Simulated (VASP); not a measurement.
# FeI3 (Pm-3m) in VASP: single point with PBE

Aim: the single point of FeI3 with PBE.

Everything below comes from runs of VASP 6.6.1. Logs are shortened: lines on timing, memory, paths and dates and some standing lists are left out, and cuts for length are marked.

## Step 1: The cell of the first run

Symmetry: Pm-3m, No. 221, cubic system. Conventional cell: a = 5.081 Å, b = 5.081 Å, c = 5.081 Å, α = 90.00°, β = 90.00°, γ = 90.00°. Within 4.7 Å of Fe (site symmetry m-3m) lie 12 I at 3.59 Å. Within 4.7 Å of I (site symmetry 4/mmm) lie 4 Fe at 3.59 Å and 8 I at 3.59 Å.

## Step 2: Single point, PBE, collinear spin, ferromagnetic start

File INCAR:

```
SYSTEM = FeI3
PREC     = Accurate       ! precision mode
ENCUT    = 520            ! plane-wave cutoff, eV
EDIFF    = 1E-6           ! SCF threshold, eV
ISMEAR   = 0              ! smearing method
SIGMA    = 0.1            ! smearing width, eV
LREAL    = .False.        ! projectors in reciprocal space
LASPH    = .True.         ! aspherical terms in the spheres
NELM     = 150            ! most SCF steps
ALGO     = Normal         ! electronic algorithm
ISIF     = 2              ! what is computed and relaxed
LWAVE    = .False.        ! write WAVECAR
LCHARG   = .True.         ! write CHGCAR
ISPIN    = 2              ! spin polarisation
MAGMOM   = 3.87 0 0 0     ! initial moments
LORBIT   = 11             ! projections on sites
LMAXMIX  = 4              ! l up to which the mixer works
GGA      = PE             ! functional
LELF     = .True.         ! ELF
LVHAR    = .True.       
NBANDS   = 26             ! bands
```

File KPOINTS:

```
regular mesh
0
Gamma
  10 10 10
  0 0 0
```

File POSCAR:

```
FeI3
1.0
    5.0809882924      0.0000000000      0.0000000000
    0.0000000000      5.0809882924      0.0000000000
    0.0000000000      0.0000000000      5.0809882924
Fe I
1 3
Direct
    0.0000000000      0.0000000000      0.0000000000
    0.0000000000      0.5000000000      0.5000000000
    0.5000000000      0.0000000000      0.5000000000
    0.5000000000      0.5000000000      0.0000000000
```

Potentials or basis: VASP PAW PBE potentials, release 64 (Fe, I).

Launch:

```bash
cat potpaw_PBE.64/Fe/POTCAR potpaw_PBE.64/I/POTCAR > POTCAR
mpirun -np 1 vasp_std > vasp.out
```

OUTCAR:

```text
SYSTEM = FeI3
   PREC = Accurate
   ENCUT = 520
   EDIFF = 1E-6
   ISMEAR = 0
   LREAL = .False.
   LASPH = .True.
   NELM = 150
   ISIF = 2
   ISPIN = 2
   LORBIT = 11
   GGA = PE

 ion  position               nearest neighbor table
   1  0.000  0.000  0.000-
   2  0.000  0.500  0.500-
   3  0.500  0.000  0.500-
   4  0.500  0.500  0.000-

  LATTYP: Found a simple cubic cell.
 ALAT       =     5.0809882924

  Lattice vectors:

 A1 = (   5.0809882924,   0.0000000000,   0.0000000000)
 A2 = (   0.0000000000,   5.0809882924,   0.0000000000)
 A3 = (   0.0000000000,   0.0000000000,   5.0809882924)

Analysis of symmetry for initial positions (statically):
=====================================================================
 Subroutine PRICEL returns:
 Original cell was already a primitive cell.

 Routine SETGRP: Setting up the symmetry group for a
 simple cubic supercell.

 Subroutine GETGRP returns: Found 48 space group operations
 (whereof 48 operations were pure point group operations)
 out of a pool of 48 trial point group operations.

The static configuration has the point symmetry O_h .

Analysis of symmetry for dynamics (positions and initial velocities):
=====================================================================
 Subroutine PRICEL returns:
 Original cell was already a primitive cell.

 Routine SETGRP: Setting up the symmetry group for a
 simple cubic supercell.

 Subroutine GETGRP returns: Found 48 space group operations
 (whereof 48 operations were pure point group operations)
 out of a pool of 48 trial point group operations.

The dynamic configuration has the point symmetry O_h .

Analysis of structural, dynamic, and magnetic symmetry:
=====================================================================
 Subroutine PRICEL returns:
 Original cell was already a primitive cell.

 Routine SETGRP: Setting up the symmetry group for a
 simple cubic supercell.

 Subroutine GETGRP returns: Found 48 space group operations
 (whereof 48 operations were pure point group operations)
 out of a pool of 48 trial point group operations.

The overall configuration has the point symmetry O_h .

 Subroutine INISYM returns: Found 48 space group operations
 (whereof 48 operations are pure point group operations),
 and found     1 'primitive' translations

----------------------------------------------------------------------------------------

                                     Primitive cell

  volume of cell :     131.1730

  direct lattice vectors                    reciprocal lattice vectors
     5.080988292  0.000000000  0.000000000     0.196812105  0.000000000  0.000000000
     0.000000000  5.080988292  0.000000000     0.000000000  0.196812105  0.000000000
     0.000000000  0.000000000  5.080988292     0.000000000  0.000000000  0.196812105

  length of vectors
     5.080988292  5.080988292  5.080988292     0.196812105  0.196812105  0.196812105

  position of ions in fractional coordinates (direct lattice)
     0.000000000  0.000000000  0.000000000
     0.000000000  0.500000000  0.500000000
     0.500000000  0.000000000  0.500000000
     0.500000000  0.500000000  0.000000000

  ion indices of the primitive-cell ions
   primitive index   ion index
                 1           1
                 2           2
                 3           3
                 4           4

----------------------------------------------------------------------------------------

 KPOINTS: regular mesh

Automatic generation of k-mesh.
 Grid dimensions read from file:
 generate k-points for:   10   10   10

 Generating k-lattice:

  Cartesian coordinates                     Fractional coordinates (reciprocal lattice)
     0.019681210  0.000000000  0.000000000     0.100000000  0.000000000  0.000000000
     0.000000000  0.019681210  0.000000000     0.000000000  0.100000000  0.000000000
     0.000000000  0.000000000  0.019681210     0.000000000  0.000000000  0.100000000

  Length of vectors
     0.019681210  0.019681210  0.019681210

  Shift w.r.t. Gamma in fractional coordinates (k-lattice)
     0.000000000  0.000000000  0.000000000

 Subroutine IBZKPT returns following result:
 ===========================================

 Found     56 irreducible k-points:

 Following reciprocal coordinates:
            Coordinates               Weight
  0.000000  0.000000  0.000000      1.000000
  0.100000  0.000000  0.000000      6.000000
  0.200000  0.000000  0.000000      6.000000
  0.300000  0.000000  0.000000      6.000000
  0.400000  0.000000  0.000000      6.000000
  0.500000  0.000000  0.000000      3.000000
[... 16 lines left out ...]
  0.200000  0.100000  0.100000     24.000000
  0.300000  0.100000  0.100000     24.000000
 [... further k-points ...]
   k-points           NKPTS =     56   k-points in BZ     NKDIM =     56   number of bands    NBANDS=     26
   number of dos      NEDOS =    301   number of ions     NIONS =      4
   total plane-waves  NPLWV =  64000
   dimension x,y,z NGX =    40 NGY =   40 NGZ =   40
   dimension x,y,z NGXF=    80 NGYF=   80 NGZF=   80
   ions per type =               1   3
   NGX,Y,Z   is equivalent  to a cutoff of  13.09, 13.09, 13.09 a.u.
   NGXF,Y,Z  is equivalent  to a cutoff of  26.18, 26.18, 26.18 a.u.
 SYSTEM =  FeI3
   PREC   = accura    normal or accurate (medium, high low for compatibility)
   ISTART =      0    job   : 0-new  1-cont  2-samecut
   ICHARG =      2    charge: 1-file 2-atom 10-const
   ISPIN  =      2    spin polarized calculation?
   LNONCOLLINEAR =      F non collinear calculations
   LSORBIT =      F    spin-orbit coupling
   LASPH  =      T    aspherical Exc in radial PAW
   ENCUT  =  520.0 eV  38.22 Ry    6.18 a.u.   9.45  9.45  9.45*2*pi/ulx,y,z
   NELM   =    150;   NELMIN=  2; NELMDL= -5     # of ELM steps
   EDIFF  = 0.1E-05   stopping-criterion for ELM
   LREAL  =      F    real-space projection
   EDIFFG = 0.1E-04   stopping-criterion for IOM
   NSW    =      0    number of steps for IOM
   IBRION =     -1    ionic relax: 0-MD 1-quasi-New 2-CG
   NFREE  =      0    steps in history (QN), initial steepest desc. (CG)
   ISIF   =      2    stress and relaxation
   ISYM   =      2    0-nonsym 1-usesym 2-fastsym
   POTIM  = 0.5000    time-step for ionic-motion
   TEBEG  =    0.0;   TEEND  =   0.0 temperature during run
   PSTRESS=    0.0 pullay stress
   NELECT =      29.0000    total number of electrons
   NUPDOWN=      -1.0000    fix difference up-down
   EMIN   =  10.00;   EMAX   =-10.00  energy-range for DOS
   EFERMI =   0.00;   METHOD = LEGACY
   ISMEAR =     0;   SIGMA  =   0.10  broadening in eV -4-tet -1-fermi 0-gaus
   EFERMI_NEDOS =   21; number of points for ismear=-14 and -15
   IALGO  =     38    algorithm
   IMIX   =      4    mixing-type and parameters
     AMIX     =   0.40;   BMIX     =  1.00
     AMIX_MAG =   1.60;   BMIX_MAG =  1.00
  volume/ion in A,a.u.               =      32.79       221.30
  Fermi-wavevector in a.u.,A,eV,Ry     =   0.989903  1.870645 13.332457  0.979908
  Thomas-Fermi vector in A             =   2.121535
   LORBIT       =     11    0 simple, 1 ext, 2 COOP (PROOUT), +10 PAW based schemes
   GGA     = PE    functional components
   LHFCALC =     F    Hartree Fock is set to
   AEXX    =    0.0000 exact exchange contribution
   IVDW    =     0    specifies the selected vdW correction
   LEPSILON=     F    determine dielectric tensor
   LRPA    =     F    only Hartree local field effects (RPA)
 spin polarized calculation
 Gauss-broadening in eV      SIGMA  =   0.10
  energy-cutoff  :      520.00
  volume of cell :      131.17
 maximum number of plane-waves:      3575
 NGX is ok and might be reduce to    40

 number of electron      28.9999998 magnetization       4.3410484

 Free energy of the ion-electron system (eV)
  ---------------------------------------------------
  ext. energy  EPLUGINS =         0.00000000
  ---------------------------------------------------
  free energy    TOTEN  =        -8.89560980 eV

  energy without entropy =       -8.81644837  energy(sigma->0) =       -8.85602909

 E-fermi :   4.2663     XC(G=0):  -9.0548

 val. band max:        4.2656455446   @ k =   0.2000   0.2000   0.1000
 cond. band min:       4.2670338031   @ k =   0.3000   0.1000   0.0000
 fundamental gap:      0.0013882586
 Fermi energy:         4.2662582809

 spin component 1

 k-point     1 :       0.0000    0.0000    0.0000
  band No.  band energies     occupation
      1      -9.2871      1.00000
      2      -7.4320      1.00000
      3      -7.4320      1.00000
      4       0.1127      1.00000
      5       0.1127      1.00000
      6       0.1127      1.00000
[... 18 lines left out ...]
     25      10.6080      0.00000
     26      10.6080      0.00000
[... 644 lines left out ...]
      4      -0.0630      1.00000
      5       0.5086      1.00000
      6       0.6993      1.00000
[... 18 lines left out ...]
     25      11.6541      0.00000
     26      12.8076      0.00000

 [... further k-points ...]

 spin component 2

 k-point     1 :       0.0000    0.0000    0.0000
  band No.  band energies     occupation
      1      -9.1216      1.00000
      2      -7.2540      1.00000
      3      -7.2540      1.00000
      4       0.2661      1.00000
      5       0.2661      1.00000
      6       0.2661      1.00000
[... 18 lines left out ...]
     25      11.3451      0.00000
     26      11.3451      0.00000
[... 644 lines left out ...]
      4       0.1888      1.00000
      5       0.7979      1.00000
      6       0.9971      1.00000
[... 18 lines left out ...]
     25      11.9965      0.00000
     26      13.0470      0.00000

 [... further k-points ...]
[... 5 lines left out ...]
  --------------------------------------------------------------------------------------
  -------------------------------------------------------------------------------------
  Total       -0.1621876     -0.1621876     -0.1621876     -0.0000000      0.0000000     -0.0000000
  in kB       -1.9809964     -1.9809964     -1.9809964     -0.0000000      0.0000000     -0.0000000
  external PRESSURE =      -1.9809964 kB  Pullay stress =       0.0000000 kB

 VOLUME and BASIS-vectors are now :
 -----------------------------------------------------------------------------
  energy-cutoff  :      520.00
  volume of cell :      131.17
      direct lattice vectors                 reciprocal lattice vectors
     5.080988292  0.000000000  0.000000000     0.196812105  0.000000000  0.000000000
     0.000000000  5.080988292  0.000000000     0.000000000  0.196812105  0.000000000
     0.000000000  0.000000000  5.080988292     0.000000000  0.000000000  0.196812105

 POSITION                                       TOTAL-FORCE (eV/Angst)
 -----------------------------------------------------------------------------------
      0.00000      0.00000      0.00000         0.000000      0.000000      0.000000
      0.00000      2.54049      2.54049         0.000000      0.000000      0.000000
      2.54049      0.00000      2.54049         0.000000      0.000000      0.000000
      2.54049      2.54049      0.00000         0.000000      0.000000      0.000000
 -----------------------------------------------------------------------------------
    total drift:                                0.000000     -0.000000     -0.000000

  FREE ENERGIE OF THE ION-ELECTRON SYSTEM (eV)
  ---------------------------------------------------
  free  energy   TOTEN  =        -8.8956097971 eV

  energy  without entropy=       -8.8164483742  energy(sigma->0) =       -8.85602909

 total charge

# of ion       s       p       d       tot
------------------------------------------
    1        0.214   0.072   6.081   6.367
    2        1.541   2.654   0.023   4.219
    3        1.541   2.654   0.023   4.219
    4        1.541   2.654   0.023   4.219
--------------------------------------------------
tot          4.838   8.034   6.151  19.023

 magnetization (x)

# of ion       s       p       d       tot
------------------------------------------
    1        0.063   0.012   3.335   3.410
    2        0.006   0.170   0.001   0.178
    3        0.006   0.170   0.001   0.178
    4        0.006   0.170   0.001   0.178
--------------------------------------------------
tot          0.082   0.522   3.339   3.943
```

Wall time 13 min (1 thread of Intel Xeon 8481C, shared host); peak memory 0.48 GiB.

Results:

| Quantity | Value |
| --- | --- |
| Free energy | -8.8956 eV |
| Pressure | -0.2 GPa |
| Net moment | 4.34 μB per cell |
| Site moments | Fe +3.41; I +0.18 μB |
| Valence electrons inside the program's atomic spheres | Fe 6.37; I 4.22 |

Caveat: spin-orbit coupling is left out, which moves the levels of the heavy elements; semilocal functionals often make such compounds metallic where correlation or magnetic order opens a gap, which also shifts bond lengths.
